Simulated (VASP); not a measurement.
A run of VASP 6.6.1 is set up as follows.

The input INCAR:

```
PREC = Accurate
ENCUT = 400
EDIFF = 1E-6
ISMEAR = 0
SIGMA = 0.05
LREAL = F
LASPH = T
NELM = 120
ALGO = Normal
ISIF = 2
LWAVE = F
LCHARG = T
LDIPOL = T
IDIPOL = 3
DIPOL = 0.5 0.5 0.235
GGA = PE
IVDW = 12
LELF = T
LVHAR = T
LVACPOTAV = T
NBANDS = 48
GGA_COMPAT = F
NELMDL = -8
```

The input KPOINTS:

```
regular mesh
0
Gamma
  6 6 1
```

Contents of POSCAR:

```
Ga2P2H
1.0
    7.7624158695      0.0000000000      0.0000000000
   -3.8812079347      6.7224493377      0.0000000000
    0.0000000000      0.0000000000     18.3968054313
Ga P H
4 4 2
Direct
    0.1666666667      0.3333333333      0.2389983113
    0.1666666667      0.8333333333      0.2389983113
    0.6666666667      0.3333333333      0.2389983113
    0.6666666667      0.8333333333      0.2389983113
    0.3333333333      0.1666666667      0.2174290539
    0.3333333333      0.6666666667      0.2174290539
    0.8333333333      0.1666666667      0.2174290539
    0.8333333333      0.6666666667      0.2174290539
    0.4168829735      0.5831170265      0.2634590799
    0.5831170265      0.4168829735      0.2634590799
```

Potentials or basis: VASP PAW PBE potentials, release 64 (Ga_d, P, H).

Command:

```sh
$ cat potpaw_PBE.64/Ga_d/POTCAR potpaw_PBE.64/P/POTCAR potpaw_PBE.64/H/POTCAR > POTCAR
$ mpirun -np 1 vasp_std > vasp.out
```

(1) Estimate the dispersion energy per atom.

(2) What does it give for the largest force?

(3) Estimate the band gap on the k mesh.

Results:

(1) -0.117 eV.

(2) 11.297 eV/Å.

(3) zero (bands 37 and 38 overlap by 0.41 eV).

Cost: the PBE+D3(BJ) single point behind this (10 atoms in its input) needed 21 min of wall time on one MPI rank of virtual AMD Turin. The host was shared, so the time is rough.
